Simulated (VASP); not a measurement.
# Al2O3: single point with PBE

Crystal: Al2O3.

```
Al O
1.0
     1.50084    0.86651    5.53605
    -1.50084    0.86651    5.53605
     0.00000   -1.73302    5.53605
Al O
2 3
Cartesian
  0.0000 0.0000 5.0909
  0.0000 0.0000 13.4102
  0.0000 0.0000 3.2102
  0.0000 0.0000 6.9460
  0.0000 0.0000 16.1348
```

```json
{"Program": "VASP 6.6.1", "Task": "single point", "Functional": "PBE", "Potentials or basis": "VASP PAW PBE potentials, release 64 (Al, O)", "Cutoff": "600 eV", "k mesh": "9 × 9 × 9", "Occupations": "fermi-dirac, width 0.05 eV", "Spin": "no spin polarisation"}
```

```
Pressure               : 17.3 GPa
Largest force          : 0.011 eV/Å
Band gap on the k mesh : 4.49 eV
```

Forces in eV/Å, atoms in the order of the input:
```
Al   0.000  0.000 -0.009
Al   0.000  0.000 -0.002
O    0.000  0.000 -0.003
O    0.000  0.000  0.011
O    0.000  0.000  0.003
```

Stress tensor (GPa, compression positive):
```
13.16  0.00  0.00
 0.00 13.16  0.00
 0.00  0.00 25.43
```

Levels at points of the mesh, in eV from the valence-band top:
```csv
k point,band 10,band 11,band 12,band 13,band 14,band 15
"(0.00, 0.00, 0.00)",-1.27,-1.27,0.00,4.49,7.79,8.14
```

Wall time 120 s on 1 thread of Intel(R) Xeon(R) 6975P-C (Granite Rapids), on a shared host, peak memory 0.33 GiB.

Caveat: the cell stands under pressure; an odd mesh through Γ misses points on the zone boundary, where band edges can lie.
